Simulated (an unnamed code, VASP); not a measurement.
# Ni: VASP beside the unnamed code

Contents of INCAR:

```
  PREC = Accurate
  ENCUT = 520
  EDIFF = 1E-6
  ISMEAR = 0
  SIGMA = 0.1
  LREAL = False
  LASPH = True
  NELM = 150
  ALGO = Normal
  ISIF = 2
  LWAVE = False
  LCHARG = False
  ISPIN = 2
  MAGMOM = 0.64
  LORBIT = 11
  LMAXMIX = 4
  GGA = PE
  NBANDS = 15
```

File KPOINTS:

```
regular mesh
0
Gamma
  22 22 22
```

Contents of POSCAR:

```
Ni
1.0
   -1.4002397442      1.4002397442      1.4002397442
    1.4002397442     -1.4002397442      1.4002397442
    1.4002397442      1.4002397442     -1.4002397442
Ni
1
Direct
    0.0000000000      0.0000000000      0.0000000000
```

Input for the unnamed code:

```yaml
crystal:
  lattice:
    - [-1.4002397442, 1.4002397442, 1.4002397442]
    - [1.4002397442, -1.4002397442, 1.4002397442]
    - [1.4002397442, 1.4002397442, -1.4002397442]
  atoms:
    - { symbol: Ni, position: [0.0, 0.0, 0.0], spin: 0.64 }
basis:
  ecutwfc: 420
kpoints:
  mp_grid: { grid: [22, 22, 22] }
  band_path:
    path:
      - [0.0, 0.0, 0.0]
      - [0.5, -0.5, 0.5]
      - [0.0, 0.0, 0.5]
      - [0.25, 0.25, 0.25]
    npoints: 1
hamiltonian:
  xc: pbe
scf:
  occupations: { method: gaussian, width: 0.1 }
  n_extra_bands: 4
output:
  forces: true
  stress: true
  eigenvalues: true
  populations: true
magnetization:
  spin_polarized: true
```

Alike in both runs: task single point; functional PBE; k mesh 22 × 22 × 22; occupations gaussian, width 0.1 eV; collinear spin.

|  | VASP | unnamed code |
| --- | --- | --- |
| version | VASP 6.6.1 | unnamed code |
| potentials or method | VASP PAW PBE potentials, release 64 (Ni) | scalar-relativistic, plane waves, PAW |
| plane-wave cutoff (eV) | 520 | 420 |
| valence electrons in the cell | 10 | 18 |

|  | VASP | unnamed code | unnamed code less VASP |
| --- | --- | --- | --- |
| gap on the k mesh at the Fermi level (eV) | none | none | - |
| pressure (GPa) | -0.3 | 0.0 | +0.24 |
| net moment per atom (μB) | 0.54 | 0.55 | +0.010 |
| size of the moment on the site where the two differ most (μB) | 0.55 | 0.58 | +0.031 |

Site moments also hang on the region over which each program counts them. A gap of «none» marks a metal or a gap that the smearing closes. The functional is the same, so the differences come from potentials, cutoffs and numerics. VASP's potentials hold 10 valence electrons a cell and the unnamed code's 18, so a difference there can come from the potentials and not from the codes. The unnamed code's warnings: moment headroom below auto.

Time and hardware:

|  | VASP | unnamed code |
| --- | --- | --- |
| wall time | not given | 3.8 s |
| run on | 1 core | 1 thread |
| processor | AMD EPYC 9R45 (Zen 5) | AMD EPYC 9R45 (Zen 5) |
| launch command | `mpirun -np 1 vasp_std > vasp.out` | `dft run input.yaml --threads 1 --pin off --max-ram 2560MiB --backend cpu --events-out ev --progress --plain --runs-dir out` |

Each run was timed once on a host shared with other jobs, which can slow it. A run may also have computed things that aren't shown. The unnamed code was a development build. These times show the scale of the cost.
